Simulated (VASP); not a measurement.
Set up this calculation in VASP 6.6.1, as the native input.

- Task: single point
- Functional: PBE
- Potentials or basis: VASP PAW PBE potentials, release 64 (B, P)
- Cutoff: 520 eV
- k mesh: 8 × 6 × 1
- Occupations: gaussian, width 0.05 eV
- Spin: no spin polarisation
- Dipole correction: yes
- Further INCAR settings: ALGO = Normal; EDIFF = 1e-06; NBANDS = 41

The structure of BP lies in POSCAR:

```
BP
1.0
    3.2161364111      0.0000000000      0.0000000000
    0.0000000000      4.5483037310      0.0000000000
    0.0000000000      0.0000000000     24.6484092332
B P
7 7
Direct
    0.5000000000      0.4524334069      0.3184313511
    0.0000000000      0.0088930323      0.3690553618
    0.5000000000      0.5082654336      0.4350926667
    0.0000000000      0.0105381490      0.5000000614
    0.5000000000      0.5082666595      0.5649074862
    0.0000000000      0.0088964635      0.6309446073
    0.5000000000      0.4524394414      0.6815686301
    0.0000000000      0.2456134721      0.2987578424
    0.5000000000      0.7652044340      0.3693456927
    0.0000000000      0.2589688576      0.4343902098
    0.5000000000      0.7606823759      0.5000000343
    0.0000000000      0.2589704245      0.5656097870
    0.5000000000      0.7652082438      0.6306543392
    0.0000000000      0.2456196061      0.7012419301
```

One way to write it, as run:

INCAR

```
SYSTEM = BP
PREC = Accurate
ENCUT = 520
EDIFF = 1E-6
ISMEAR = 0
SIGMA = 0.05
LREAL = .FALSE.
LASPH = .TRUE.
NELM = 100
ALGO = Normal
ISIF = 2
LWAVE = .FALSE.
LCHARG = .TRUE.
LDIPOL = .TRUE.
IDIPOL = 3
DIPOL = 0.5 0.5 0.500
GGA = PE
LELF = .TRUE.
LVHAR = .TRUE.
LVACPOTAV = .TRUE.
NBANDS = 41
```

KPOINTS

```
Automatic mesh
0
G
  8 6 1
  0 0 0
```

Potentials or basis: VASP PAW PBE potentials, release 64 (B, P).

Run with:

```bash
$ cat potpaw_PBE.64/B/POTCAR potpaw_PBE.64/P/POTCAR > POTCAR
$ mpirun -np 1 vasp_std > vasp.out
```

It gave:

```yaml
Largest_force: 0.011 eV/Å
Band_gap_on_the_k_mesh: 0.25 eV (least direct gap 1.12 eV)
```

Caveat: semilocal functionals underestimate gaps, and a narrow one can read as zero.

It took 6 min on 1 thread of AMD EPYC 7R13 Processor (Zen 3), with other jobs on the host, peak memory 0.51 GiB.
